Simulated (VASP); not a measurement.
# Al16HO24 (a cell with a defect) in VASP: notebook, part 2 of 2

VASP 6.6.1. Earlier steps stand in the parts before.

## (3) Single point, PBE

Contents of INCAR:

```
  ALGO = Normal
  EDIFF = 1E-6
  ENCUT = 520
  GGA = PE
  GGA_COMPAT = False
  ISIF = 2
  ISMEAR = -1
  LASPH = True
  LCHARG = True
  LELF = True
  LREAL = Auto
  LVHAR = True
  LWAVE = False
  NBANDS = 122
  NELECT = 192.0
  NELM = 120
  PREC = Accurate
  SIGMA = 0.01
```

Contents of KPOINTS:

```
k-points
0
Gamma
  1 1 1
```

Contents of POSCAR:

```
Al16HO24
1.0
    2.4039417600      1.3879164200      4.3742070900
   -4.8078835200      2.7758328500      8.7484141900
    0.0000000000     -5.5516656900      8.7484141900
Al O H
16 24 1
Direct
    0.6398119542      0.3226233890      0.3229312099
    0.8481090795      0.4293196423      0.4303369866
    0.1379699629      0.0723927179      0.0725704471
    0.3610849002      0.1501244919      0.1813828884
    0.6442674866      0.3246207004      0.8246566856
    0.8558055260      0.4305120192      0.9233156738
    0.1487809520      0.0741789484      0.5717732416
    0.3517552755      0.1785842341      0.6742487958
    0.6520872531      0.8177604059      0.3273669391
    0.8528706629      0.9246822191      0.4262370267
    0.1451665613      0.6064181769      0.0619665465
    0.3638131502      0.6760618495      0.1798530371
    0.6483725789      0.8292382505      0.8189379510
    0.8447839650      0.9376484336      0.9184924210
    0.1477424172      0.5732106768      0.5754001289
    0.3491584864      0.6762995927      0.6782401234
    0.4449701866      0.0190535842      0.3796844247
    0.9415228494      0.1280744621      0.2724516219
    0.0874820154      0.3651932629      0.2163505961
    0.7364839976      0.2129277120      0.0378417907
    0.2465052417      0.2869959804      0.4633588704
    0.5572228949      0.4806128054      0.1197385895
    0.4425183529      0.0279279536      0.8752918656
    0.9420254582      0.1332682739      0.7694069299
    0.0516203946      0.3726322434      0.7276649642
    0.7553198472      0.2189526677      0.5261474644
    0.2473818275      0.2828601192      0.9662888601
    0.5514168417      0.4773971673      0.6240253685
    0.4609309966      0.5201314177      0.3763685875
    0.9510059788      0.6272512580      0.2726375371
    0.0539760409      0.8699296148      0.2273196021
    0.7500672981      0.7196688702      0.0322514395
    0.2510588775      0.7824415680      0.4649445572
    0.5552736066      0.9692602560      0.1224291686
    0.4373810497      0.5254895548      0.8845897400
    0.9424559374      0.6311740233      0.7736176669
    0.0541561715      0.8737622833      0.7250001195
    0.7512362950      0.7128486551      0.5353845258
    0.2448704455      0.7952017294      0.9611763555
    0.5549044167      0.9795690517      0.6183590828
    1.2909886593      0.3758153754      0.1113433440
```

Potentials or basis: VASP PAW PBE potentials, release 64 (Al, O, H).

Started as:

```
cat potpaw_PBE.64/Al/POTCAR potpaw_PBE.64/O/POTCAR potpaw_PBE.64/H/POTCAR > POTCAR
mpirun -np 1 vasp_gam > vasp.out
```

OUTCAR:

```text
EDIFF = 1E-6
   ENCUT = 520
   GGA = PE
   ISIF = 2
   ISMEAR = -1
   LASPH = True
   LREAL = Auto
   NELECT = 192.0
   NELM = 120
   PREC = Accurate

 ion  position               nearest neighbor table
   1  0.640  0.323  0.323-  21 1.81  18 1.86  22 1.90  29 1.97  26 2.02  19 2.12   2 2.78   8 2.81
                            12 2.81   4 2.91   2 3.21  10 3.24   6 3.24
   2  0.848  0.429  0.430-  21 1.82  28 1.84  30 1.90  29 1.94  26 2.04  19 2.12   1 2.78  15 2.80
                             7 2.84  11 2.98   9 3.17   1 3.21   5 3.21
   3  0.138  0.072  0.073-  20 1.84  23 1.86  31 1.89  18 1.99  34 2.02  27 2.06   4 2.61  14 2.82
                            10 2.82   6 2.86  12 3.21   4 3.21   8 3.24
   4  0.361  0.150  0.181-  34 1.83  17 1.85  20 1.86  41 1.88  18 1.91  19 1.96  27 2.07   3 2.61
                             9 2.68   5 2.88   1 2.91   3 3.21   7 3.24  14 3.36
   5  0.644  0.325  0.825-  27 1.85  24 1.86  28 1.89  25 1.98  35 2.01  20 2.03   6 2.72  16 2.81
                             8 2.83   4 2.88  14 3.17   2 3.21   6 3.22
   6  0.856  0.431  0.923-  27 1.84  22 1.87  36 1.88  25 1.96  35 1.98  20 2.14   5 2.72  15 2.78
                             3 2.86  11 2.87   5 3.22   1 3.24  13 3.25
   7  0.149  0.074  0.572-  26 1.85  17 1.86  37 1.90  40 1.97  24 1.97  21 2.05   8 2.70  14 2.77
                            10 2.82   2 2.84   4 3.24  16 3.25   8 3.25
   8  0.352  0.179  0.674-  25 1.87  26 1.87  23 1.89  40 1.97  24 1.98  21 2.05   7 2.70  13 2.80
                             1 2.81   5 2.83  15 3.23   3 3.24   7 3.25
   9  0.652  0.818  0.327-  33 1.84  30 1.85  34 1.94  17 1.97  31 1.97  38 2.01   4 2.68  10 2.68
                            16 2.81  12 2.84   2 3.17  10 3.26  14 3.33
  10  0.853  0.925  0.426-  33 1.84  40 1.86  18 1.91  31 1.97  17 1.98  38 2.05   9 2.68  15 2.82
                             7 2.82   3 2.82  13 3.22   1 3.24   9 3.26
  11  0.145  0.606  0.062-  32 1.80  39 1.84  35 1.87  41 1.88  30 1.90  22 2.00  19 2.16  12 2.61
                            14 2.67   6 2.87   2 2.98  16 3.20  12 3.23  13 3.35
  12  0.364  0.676  0.180-  32 1.82  31 1.85  29 1.87  22 1.98  30 2.02  39 2.14  11 2.61   1 2.81
                             9 2.84  13 2.88   3 3.21  15 3.22  11 3.23
  13  0.648  0.829  0.819-  39 1.85  36 1.86  40 1.89  37 1.96  23 1.97  32 2.06  14 2.68   8 2.80
                            16 2.81  12 2.88  10 3.22   6 3.25  14 3.28  11 3.35
  14  0.845  0.938  0.918-  34 1.86  24 1.86  39 1.87  23 1.95  37 1.96  32 2.07  11 2.67  13 2.68
                             7 2.77   3 2.82   5 3.17  13 3.28   9 3.33   4 3.36
  15  0.148  0.573  0.575-  38 1.84  25 1.90  29 1.91  28 1.97  36 1.97  33 2.02  16 2.68   6 2.78
[... 260 lines left out ...]

 Free energy of the ion-electron system (eV)
  ---------------------------------------------------
  ext. energy  EPLUGINS =         0.00000000
  ---------------------------------------------------
  free energy    TOTEN  =      -306.82817066 eV

  energy without entropy =     -306.82817066  energy(sigma->0) =     -306.82817066

 E-fermi :   6.2422     XC(G=0): -11.5280

 val. band max:        5.9481239367   @ k =   0.0000   0.0000   0.0000
 cond. band min:      11.5667244756   @ k =   0.0000   0.0000   0.0000
 fundamental gap:      5.6186005388
 Fermi energy:         6.2421965114

 k-point     1 :       0.0000    0.0000    0.0000
  band No.  band energies     occupation
      1     -13.8509      2.00000
      2     -12.8803      2.00000
      3     -12.1268      2.00000
      4     -12.0480      2.00000
      5     -12.0180      2.00000
      6     -11.9584      2.00000
[... 100 lines left out ...]
    107      15.2784      0.00000
    108      15.3808      0.00000
 [bands above 108 left out]

------------------------ aborting loop because EDIFF is reached ----------------------------------------

  FORCE on cell =-STRESS in cart. coord.  units (eV):
  Direction    XX          YY          ZZ          XY          YZ          ZX
  --------------------------------------------------------------------------------------
  -------------------------------------------------------------------------------------
  Total       -5.6668406     -3.7568435     -5.4569596     -8.6597169      2.2085347     -4.3644234
  in kB      -25.9211185    -17.1844585    -24.9610862    -39.6110578     10.1022233    -19.9636351
  external PRESSURE =     -22.6888877 kB  Pullay stress =       0.0000000 kB

 VOLUME and BASIS-vectors are now :
 -----------------------------------------------------------------------------
  energy-cutoff  :      520.00
  volume of cell :      350.27
      direct lattice vectors                 reciprocal lattice vectors
     2.403941760  1.387916420  4.374207090     0.207991728  0.120084080  0.076204287
    -4.807883520  2.775832850  8.748414190    -0.103995864  0.060042040  0.038102144
     0.000000000 -5.551665690  8.748414190    -0.000000000 -0.120084080  0.038102144

 POSITION                                       TOTAL-FORCE (eV/Angst)
 -----------------------------------------------------------------------------------
     -0.01306     -0.00925      8.44625         0.001498      0.011016     -0.001681
     -0.02531     -0.02026     11.23044         0.003257     -0.001495     -0.000859
     -0.01638     -0.01045      1.87171        -0.016197      0.022582     -0.012995
      0.14625     -0.08910      4.47962        -0.011586     -0.031708      0.007935
     -0.01196     -2.78294     12.87251         0.009380      0.000440      0.006979
     -0.01254     -2.74312     15.58732        -0.001798      0.002790      0.008028
[... 33 lines left out ...]
     -3.37570      0.05636     16.40660        -0.001086      0.000425      0.001254
     -1.10736      0.82893      5.53471         0.029558      0.105314      0.015385
 -----------------------------------------------------------------------------------
    total drift:                                0.003185     -0.003280      0.001738

  FREE ENERGIE OF THE ION-ELECTRON SYSTEM (eV)
  ---------------------------------------------------
  free  energy   TOTEN  =      -306.8281706642 eV

  energy  without entropy=     -306.8281706642  energy(sigma->0) =     -306.82817066
```

It took 3.6 min on 1 thread of Intel Xeon (Emerald Rapids), shared host; peak memory 0.52 GiB.

What came out:

```yaml
Free_energy: -306.8282 eV
Largest_force: 0.121 eV/Å
```

Forces on the atoms (eV/Å):
```
Al   0.001  0.011 -0.002
Al   0.003 -0.001 -0.001
Al  -0.016  0.023 -0.013
Al  -0.012 -0.032  0.008
Al   0.009  0.000  0.007
Al  -0.002  0.003  0.008
Al   0.008 -0.009 -0.014
Al  -0.007  0.024 -0.003
Al  -0.008  0.012 -0.017
Al  -0.005 -0.002  0.011
Al  -0.004  0.013  0.004
Al  -0.005  0.005  0.015
Al  -0.008 -0.008 -0.002
Al  -0.008 -0.015  0.015
Al   0.002  0.006 -0.007
Al  -0.004  0.020  0.006
O   -0.006  0.000  0.001
O   -0.005 -0.001  0.004
O   -0.037 -0.113 -0.022
O    0.004  0.004  0.017
O   -0.008  0.003  0.005
O    0.012  0.006  0.000
O    0.004 -0.007 -0.004
O   -0.002 -0.002 -0.001
O    0.002 -0.009 -0.003
O    0.010 -0.004  0.009
O    0.003 -0.004 -0.021
O    0.001 -0.003 -0.003
O   -0.004 -0.003  0.000
O    0.015 -0.006 -0.003
O    0.004  0.006  0.002
O   -0.009 -0.011 -0.010
O    0.004  0.001 -0.001
O    0.023  0.005  0.002
O    0.005 -0.011 -0.005
O   -0.005 -0.011 -0.004
O    0.004  0.008  0.000
O    0.003 -0.010 -0.002
O    0.010  0.008  0.006
O   -0.001  0.000  0.001
H    0.030  0.105  0.015
```

Levels at points of the mesh, in eV from the Fermi level:
```tsv
k point	band 92	band 93	band 94	band 95	band 96	band 97	band 98	band 99	band 100	band 101
(0.00, 0.00, 0.00)	-0.55	-0.53	-0.46	-0.30	-0.29	5.32	7.77	8.53	8.61	8.65
```

Caveat: the k points lie up to 1.22 Å⁻¹ apart, too coarse for converged energies, forces and pressures; the cell carries a net charge on a neutralising background, which shifts energy and pressure; the cell is charged against a uniform background, so pressure and absolute levels hang on convention.

## (4) Single point, PBE

Contents of INCAR:

```
PREC     = Accurate       # precision mode
ENCUT    = 520            # plane-wave cutoff, eV
EDIFF    = 1E-6           # SCF threshold, eV
ISMEAR   = -1             # smearing method
SIGMA    = 0.01           # smearing width, eV
LREAL    = Auto         
LASPH    = T              # aspherical terms in the spheres
NELM     = 120            # most SCF steps
ALGO     = Normal         # electronic algorithm
ISIF     = 2              # what is computed and relaxed
LWAVE    = F              # write WAVECAR
LCHARG   = F              # write CHGCAR
GGA      = PE             # functional
NELECT   = 192.0        
NBANDS   = 122            # bands
GGA_COMPAT= F
```

Contents of KPOINTS:

```
regular mesh
0
Gamma
  1 1 1
```

Contents of POSCAR:

```
Al16HO24
1.0
    2.4039417600      1.3879164200      4.3742070900
   -4.8078835200      2.7758328500      8.7484141900
    0.0000000000     -5.5516656900      8.7484141900
Al O H
16 24 1
Direct
    0.6402225233      0.3228245137      0.3226707699
    0.8412836684      0.4315470485      0.4318058803
    0.1402307315      0.0726270738      0.0734358254
    0.3695376713      0.1530101628      0.1809420981
    0.6458635285      0.3246905423      0.8234640782
    0.8504653180      0.4291152406      0.9239327883
    0.1466006043      0.0750062503      0.5717999564
    0.3509617225      0.1784665825      0.6745573579
    0.6505255783      0.8186884285      0.3269821108
    0.8517880831      0.9261457614      0.4256863845
    0.1540168220      0.6032561850      0.0644341413
    0.3652508983      0.6771199580      0.1800984782
    0.6478872706      0.8295627897      0.8187922829
    0.8454896882      0.9364800438      0.9192282776
    0.1434455982      0.5745704638      0.5756598555
    0.3463418033      0.6771086509      0.6780822409
    0.4447989873      0.0195788563      0.3800298088
    0.9432206278      0.1282116036      0.2719353906
    0.0821376270      0.3650889345      0.2115608331
    0.7451984152      0.2128684244      0.0347676342
    0.2439880695      0.2883766013      0.4601842823
    0.5572715578      0.4819699479      0.1193042587
    0.4429617916      0.0281116105      0.8756047910
    0.9415964230      0.1334243976      0.7688616715
    0.0503140596      0.3732513613      0.7265677230
    0.7526845119      0.2199925863      0.5264868247
    0.2460786494      0.2866772324      0.9655042246
    0.5481828534      0.4782484109      0.6246893863
    0.4565818116      0.5213572819      0.3775627317
    0.9493514313      0.6272420157      0.2734268446
    0.0533660475      0.8703798361      0.2273037724
    0.7542749253      0.7183391563      0.0333447639
    0.2491765427      0.7832001089      0.4650101339
    0.5550143013      0.9714336957      0.1219273753
    0.4329152825      0.5257132615      0.8849433025
    0.9385579568      0.6313554923      0.7739040055
    0.0527736206      0.8742313937      0.7246880162
    0.7482082381      0.7137159240      0.5354203175
    0.2457071456      0.7953297230      0.9614306141
    0.5531191436      0.9807792115      0.6182179344
    1.1757191424      0.3999791876      0.0860243210
```

Started as:

```
cat potpaw_PBE.64/Al/POTCAR potpaw_PBE.64/O/POTCAR potpaw_PBE.64/H/POTCAR > POTCAR
mpirun -np 1 vasp_gam > vasp.out
```

It took 2.9 min on 1 thread of AMD EPYC (Zen 3), shared host; peak memory 0.47 GiB.

The run converged. Its results:

```yaml
Free_energy: -307.2403 eV
Largest_force: 0.937 eV/Å
```

Forces on the atoms (eV/Å):
```
Al   0.012 -0.011  0.008
Al  -0.011 -0.019  0.011
Al   0.035 -0.007  0.025
Al   0.021  0.008  0.102
Al   0.042  0.009  0.019
Al   0.008 -0.026 -0.019
Al   0.008 -0.006  0.004
Al   0.015  0.000  0.016
Al   0.005 -0.001  0.008
Al   0.005  0.003  0.030
Al   0.065 -0.049  0.046
Al   0.015  0.006  0.037
Al   0.002 -0.009  0.005
Al   0.036 -0.019  0.026
Al  -0.006 -0.013  0.001
Al   0.006 -0.001  0.015
O    0.012 -0.002  0.030
O    0.018  0.010  0.024
O   -0.018 -0.060 -0.028
O    0.050  0.045  0.022
O    0.002  0.022 -0.010
O    0.032  0.011  0.038
O    0.014 -0.006  0.030
O    0.011 -0.003  0.003
O    0.010  0.010  0.002
O    0.007 -0.008  0.015
O   -0.022  0.012  0.060
O    0.004 -0.012  0.017
O   -0.005 -0.017  0.021
O    0.019 -0.011  0.020
O    0.014  0.000  0.024
O    0.039 -0.002  0.046
O    0.006 -0.003  0.010
O    0.014  0.018  0.033
O   -0.003 -0.023 -0.006
O    0.003 -0.016 -0.001
O    0.011  0.001  0.013
O    0.008 -0.009  0.008
O    0.030  0.006  0.030
O    0.011 -0.002  0.019
H   -0.528  0.177 -0.753
```

Levels at points of the mesh, in eV from the Fermi level:
```
           k point  band 94  band 95  band 96  band 97  band 98  band 99
(0.00, 0.00, 0.00)    -0.48    -0.31    -0.30     5.34     7.99     8.50
```

Caveat: the k points lie up to 1.22 Å⁻¹ apart, too coarse for converged energies, forces and pressures; the cell carries a net charge on a neutralising background, which shifts energy and pressure; the cell is charged against a uniform background, so pressure and absolute levels hang on convention.
